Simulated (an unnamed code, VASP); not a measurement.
# B8N9 in VASP and in the unnamed code

The input INCAR:

```
ALGO = Normal
EDIFF = 1E-6
EDIFFG = -0.03
ENCUT = 520
GGA = PE
IBRION = 2
ISIF = 2
ISMEAR = 0
ISPIN = 2
IVDW = 12
KPAR = 2
LASPH = True
LCHARG = False
LORBIT = 11
LREAL = Auto
LWAVE = False
MAGMOM = 0 0 0 0 0 0 0 0 0 0 0 0 0 0 0 0 1
NELM = 150
NSW = 80
PREC = Accurate
SIGMA = 0.02
```

The input KPOINTS:

```
k-points
0
Gamma
  3 3 3
```

File POSCAR:

```
B8N9
1.0
    0.0000000000      3.6150000000      3.6150000000
    3.6150000000      0.0000000000      3.6150000000
    3.6150000000      3.6150000000      0.0000000000
B N
8 9
Direct
    0.0000000000      0.0000000000      0.0000000000
    0.0000000000      0.0000000000      0.5000000000
    0.0000000000      0.5000000000      0.0000000000
    0.0000000000      0.5000000000      0.5000000000
    0.5000000000      0.0000000000      0.0000000000
    0.5000000000      0.0000000000      0.5000000000
    0.5000000000      0.5000000000      0.0000000000
    0.5000000000      0.5000000000      0.5000000000
    0.1250000000      0.1250000000      0.1250000000
    0.1250000000      0.1250000000      0.6250000000
    0.1250000000      0.6250000000      0.1250000000
    0.1250000000      0.6250000000      0.6250000000
    0.6250000000      0.1250000000      0.1250000000
    0.6250000000      0.1250000000      0.6250000000
    0.6250000000      0.6250000000      0.1250000000
    0.6250000000      0.6250000000      0.6250000000
    0.3768643000      0.3675707000      0.3830849000
```

Input for the unnamed code:

```yaml
crystal:
  lattice:
    - [0.0, 3.615, 3.615]
    - [3.615, 0.0, 3.615]
    - [3.615, 3.615, 0.0]
  atoms:
    - { symbol: B, position: [0.0, 0.0, 0.0] }
    - { symbol: "N", position: [0.125, 0.125, 0.125] }
    - { symbol: B, position: [0.0, 0.0, 0.5] }
    - { symbol: "N", position: [0.125, 0.125, 0.625] }
    - { symbol: B, position: [0.0, 0.5, 0.0] }
    - { symbol: "N", position: [0.125, 0.625, 0.125] }
    - { symbol: B, position: [0.0, 0.5, 0.5] }
    - { symbol: "N", position: [0.125, 0.625, 0.625] }
    - { symbol: B, position: [0.5, 0.0, 0.0] }
    - { symbol: "N", position: [0.625, 0.125, 0.125] }
    - { symbol: B, position: [0.5, 0.0, 0.5] }
    - { symbol: "N", position: [0.625, 0.125, 0.625] }
    - { symbol: B, position: [0.5, 0.5, 0.0] }
    - { symbol: "N", position: [0.625, 0.625, 0.125] }
    - { symbol: B, position: [0.5, 0.5, 0.5] }
    - { symbol: "N", position: [0.625, 0.625, 0.625] }
    - { symbol: "N", position: [0.3768643, 0.3675707, 0.3830849], spin: 1.0 }
magnetization:
  spin_polarized: true
basis:
  ecutwfc: 420.0
kpoints:
  mp_grid: { grid: [3, 3, 3] }
hamiltonian:
  xc: pbe
  dispersion: d3bj
  pseudopotentials: { kind: paw, paw: { folder: soft_1 } }
scf:
  occupations: { method: gaussian, width: 0.02 }
  lower_state_search: "off"
relax:
  f_tol: 0.03
  max_steps: 60
  adjacent_minimum: "off"
```

Alike in both runs: task relaxation of the atoms; functional PBE; dispersion D3(BJ); k mesh 3 × 3 × 3; occupations gaussian, width 0.02 eV; collinear spin.

|  | VASP | unnamed code |
| --- | --- | --- |
| version | VASP 6.6.1 | unnamed code |
| potentials or method | VASP PAW PBE potentials, release 64 (B, N) | scalar-relativistic, plane waves, PAW |
| plane-wave cutoff (eV) | 520 | 420 |
| valence electrons in the cell | 69 | 69 |

|  | VASP | unnamed code | unnamed code less VASP |
| --- | --- | --- | --- |
| net moment per atom (μB) | 0.05 | 0.05 | 0.000 |
| size of the moment on the site where the two differ most (μB) | 0.23 | 0.14 | -0.085 |

Site moments also hang on the region over which each program counts them.

The k mesh is coarse, so the values compare programs but aren't converged.

How long it took:

- unnamed code: 215 s of wall time on 2 threads of an Arm Neoverse N1, started by `dft run input.yaml --threads 2 --pin off --max-ram 5120MiB --backend cpu --events-out ev --progress --plain --runs-dir out`.

Each time is that of a single run on a host shared with other jobs, which can slow it. The unnamed code's time covers its whole relaxation, of 19 steps. The unnamed code was a development build.
